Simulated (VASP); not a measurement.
# B3Pt (Fm-3m) in VASP: single point with PBE

Aim: the single point of B3Pt with PBE.

Everything below comes from runs of VASP 6.6.1. Logs are shortened: lines on timing, memory, paths and dates and some standing lists are left out, and cuts for length are marked.

## Step 1: The cell of the first run

It takes space group Fm-3m (No. 225, cubic). Conventional cell: a = 5.282 Å, b = 5.282 Å, c = 5.282 Å, α = 90.00°, β = 90.00°, γ = 90.00°. Within 3.0 Å of B (site symmetry m-3m) lie 8 B at 2.29 Å and 6 Pt at 2.64 Å. Within 3.0 Å of B (site symmetry -43m) lie 10 B at 2.29 to 2.64 Å and 4 Pt at 2.29 Å. Pt (site symmetry m-3m) has 14 B at 2.29 to 2.64 Å within 3.0 Å.

## Step 2: Single point, PBE

INCAR

```
SYSTEM = B3Pt
ALGO = Normal
EDIFF = 1E-6
ENCUT = 500
GGA = PE
GGA_COMPAT = .FALSE.
ISIF = 2
ISMEAR = 0
LASPH = .TRUE.
LCHARG = .TRUE.
LELF = .TRUE.
LREAL = .FALSE.
LVHAR = .TRUE.
LWAVE = .FALSE.
NBANDS = 18
NELM = 120
PREC = Accurate
SIGMA = 0.1
```

KPOINTS

```
k-points
0
G
  16 16 16
  0 0 0
```

POSCAR

```
B3Pt
1.0
    0.0000000000      2.6408431811      2.6408431811
    2.6408431811      0.0000000000      2.6408431811
    2.6408431811      2.6408431811      0.0000000000
B Pt
3 1
Direct
    0.5000000000      0.5000000000      0.5000000000
    0.2500000000      0.2500000000      0.2500000000
    0.7500000000      0.7500000000      0.7500000000
    0.0000000000      0.0000000000      0.0000000000
```

Potentials or basis: VASP PAW PBE potentials, release 64 (B, Pt).

Run with:

```console
> cat potpaw_PBE.64/B/POTCAR potpaw_PBE.64/Pt/POTCAR > POTCAR
> mpirun -np 1 vasp_std > vasp.out
```

OUTCAR:

```text
SYSTEM = B3Pt
   EDIFF = 1E-6
   ENCUT = 500
   GGA = PE
   ISIF = 2
   ISMEAR = 0
   LASPH = .TRUE.
   LREAL = .FALSE.
   NELM = 120
   PREC = Accurate

 ion  position               nearest neighbor table
   1  0.500  0.500  0.500-   4 2.64   4 2.64   4 2.64   4 2.64   4 2.64   4 2.64
   2  0.250  0.250  0.250-   4 2.29   4 2.29   4 2.29   4 2.29
   3  0.750  0.750  0.750-   4 2.29   4 2.29   4 2.29   4 2.29
   4  0.000  0.000  0.000-   3 2.29   3 2.29   3 2.29   2 2.29   3 2.29   2 2.29   2 2.29   2 2.29
                             1 2.64   1 2.64   1 2.64   1 2.64   1 2.64   1 2.64

  LATTYP: Found a face centered cubic cell.
 ALAT       =     5.2816863622

  Lattice vectors:

 A1 = (   0.0000000000,   2.6408431811,   2.6408431811)
 A2 = (   2.6408431811,   0.0000000000,   2.6408431811)
 A3 = (   2.6408431811,   2.6408431811,   0.0000000000)

Analysis of symmetry for initial positions (statically):
=====================================================================
 Subroutine PRICEL returns:
 Original cell was already a primitive cell.

 Routine SETGRP: Setting up the symmetry group for a
 face centered cubic supercell.

 Subroutine GETGRP returns: Found 48 space group operations
 (whereof 48 operations were pure point group operations)
 out of a pool of 48 trial point group operations.

The static configuration has the point symmetry O_h .

Analysis of symmetry for dynamics (positions and initial velocities):
=====================================================================
 Subroutine PRICEL returns:
 Original cell was already a primitive cell.

 Routine SETGRP: Setting up the symmetry group for a
 face centered cubic supercell.

 Subroutine GETGRP returns: Found 48 space group operations
 (whereof 48 operations were pure point group operations)
 out of a pool of 48 trial point group operations.

The dynamic configuration has the point symmetry O_h .

 Subroutine INISYM returns: Found 48 space group operations
 (whereof 48 operations are pure point group operations),
 and found     1 'primitive' translations

----------------------------------------------------------------------------------------

                                     Primitive cell

  volume of cell :      36.8348

  direct lattice vectors                    reciprocal lattice vectors
     0.000000000  2.640843181  2.640843181    -0.189333469  0.189333469  0.189333469
     2.640843181  0.000000000  2.640843181     0.189333469 -0.189333469  0.189333469
     2.640843181  2.640843181  0.000000000     0.189333469  0.189333469 -0.189333469

  length of vectors
[... 89 lines left out ...]
   NSW    =      0    number of steps for IOM
   IBRION =     -1    ionic relax: 0-MD 1-quasi-New 2-CG
   NFREE  =      0    steps in history (QN), initial steepest desc. (CG)
   ISIF   =      2    stress and relaxation
   ISYM   =      2    0-nonsym 1-usesym 2-fastsym
   POTIM  = 0.5000    time-step for ionic-motion
   TEBEG  =    0.0;   TEEND  =   0.0 temperature during run
   PSTRESS=    0.0 pullay stress
   NELECT =      19.0000    total number of electrons
   NUPDOWN=      -1.0000    fix difference up-down
   EMIN   =  10.00;   EMAX   =-10.00  energy-range for DOS
   EFERMI =   0.00;   METHOD = LEGACY
   ISMEAR =     0;   SIGMA  =   0.10  broadening in eV -4-tet -1-fermi 0-gaus
   EFERMI_NEDOS =   21; number of points for ismear=-14 and -15
   IALGO  =     38    algorithm
   IMIX   =      4    mixing-type and parameters
     AMIX     =   0.40;   BMIX     =  1.00
     AMIX_MAG =   1.60;   BMIX_MAG =  1.00
  volume/ion in A,a.u.               =       9.21        62.14
  Fermi-wavevector in a.u.,A,eV,Ry     =   1.312926  2.481069 23.453361  1.723773
  Thomas-Fermi vector in A             =   2.443284
   LORBIT       =      0    0 simple, 1 ext, 2 COOP (PROOUT), +10 PAW based schemes
   GGA     = PE    functional components
   LHFCALC =     F    Hartree Fock is set to
   AEXX    =    0.0000 exact exchange contribution
   IVDW    =     0    specifies the selected vdW correction
   LEPSILON=     F    determine dielectric tensor
   LRPA    =     F    only Hartree local field effects (RPA)
 non-spin polarized calculation
 Gauss-broadening in eV      SIGMA  =   0.10
  energy-cutoff  :      500.00
  volume of cell :       36.83
 maximum number of plane-waves:       950
   NGX = 13   NGY = 13   NGZ = 13

 number of electron      19.0000001 magnetization

 Free energy of the ion-electron system (eV)
  ---------------------------------------------------
  ext. energy  EPLUGINS =         0.00000000
  ---------------------------------------------------
  free energy    TOTEN  =       -20.66201103 eV

  energy without entropy =      -20.65383033  energy(sigma->0) =      -20.65792068

 E-fermi :   9.8711     XC(G=0): -12.7265

 val. band max:        9.8673840649   @ k =   0.3125   0.1875   0.0625
 cond. band min:       9.8794516818   @ k =   0.5000   0.4375   0.0625
 fundamental gap:      0.0120676169
 Fermi energy:         9.8710929126

 k-point     1 :       0.0000    0.0000    0.0000
  band No.  band energies     occupation
      1      -5.0252      2.00000
      2       2.4710      2.00000
      3       2.4710      2.00000
      4       2.4710      2.00000
      5       5.1085      2.00000
      6       5.1085      2.00000
[... 481 lines left out ...]
      5       4.7685      2.00000
      6       5.0205      2.00000
[... 10 lines left out ...]
     17      15.5186      0.00000
     18      22.7409      0.00000

 [... further k-points ...]

------------------------ aborting loop because EDIFF is reached ----------------------------------------

  FORCE on cell =-STRESS in cart. coord.  units (eV):
  Direction    XX          YY          ZZ          XY          YZ          ZX
  --------------------------------------------------------------------------------------
  -------------------------------------------------------------------------------------
  Total       -0.0664365     -0.0664365     -0.0664365      0.0000000      0.0000000      0.0000000
  in kB       -2.8897466     -2.8897466     -2.8897466      0.0000000      0.0000000      0.0000000
  external PRESSURE =      -2.8897466 kB  Pullay stress =       0.0000000 kB

 VOLUME and BASIS-vectors are now :
 -----------------------------------------------------------------------------
  energy-cutoff  :      500.00
  volume of cell :       36.83
      direct lattice vectors                 reciprocal lattice vectors
     0.000000000  2.640843181  2.640843181    -0.189333469  0.189333469  0.189333469
     2.640843181  0.000000000  2.640843181     0.189333469 -0.189333469  0.189333469
     2.640843181  2.640843181  0.000000000     0.189333469  0.189333469 -0.189333469

 POSITION                                       TOTAL-FORCE (eV/Angst)
 -----------------------------------------------------------------------------------
      2.64084      2.64084      2.64084        -0.000000      0.000000      0.000000
      1.32042      1.32042      1.32042        -0.000000      0.000000     -0.000000
      3.96126      3.96126      3.96126         0.000000     -0.000000      0.000000
      0.00000      0.00000      0.00000        -0.000000      0.000000      0.000000
 -----------------------------------------------------------------------------------
    total drift:                               -0.000000     -0.000000      0.000000

  FREE ENERGIE OF THE ION-ELECTRON SYSTEM (eV)
  ---------------------------------------------------
  free  energy   TOTEN  =       -20.6620110255 eV

  energy  without entropy=      -20.6538303345  energy(sigma->0) =      -20.65792068
```

stdout:

```text
POSCAR found type information on POSCAR B Pt
 POSCAR found :  2 types and       4 ions
 scaLAPACK will be used
 LDA part: xc-table for (Slater+PW92), standard interpolation
 POSCAR, INCAR and KPOINTS ok, starting setup
 FFT: planning ... GRIDC
 FFT: planning ... GRID_SOFT
 FFT: planning ... GRID
 WAVECAR not read
 entering main loop
```

Wall time 46 s (1 thread of Intel Xeon 8481C, shared host); peak memory 0.22 GiB.

Results:

- Free energy: -20.6620 eV
- Pressure: -0.3 GPa
- Band gap on the k mesh: zero (an odd number of electrons rules out a gap without spin polarisation)

Caveat: spin-orbit coupling is left out, which moves the levels of the heavy elements; an odd number of electrons without spin polarisation forces a metal; a magnetic or distorted state may lie lower.
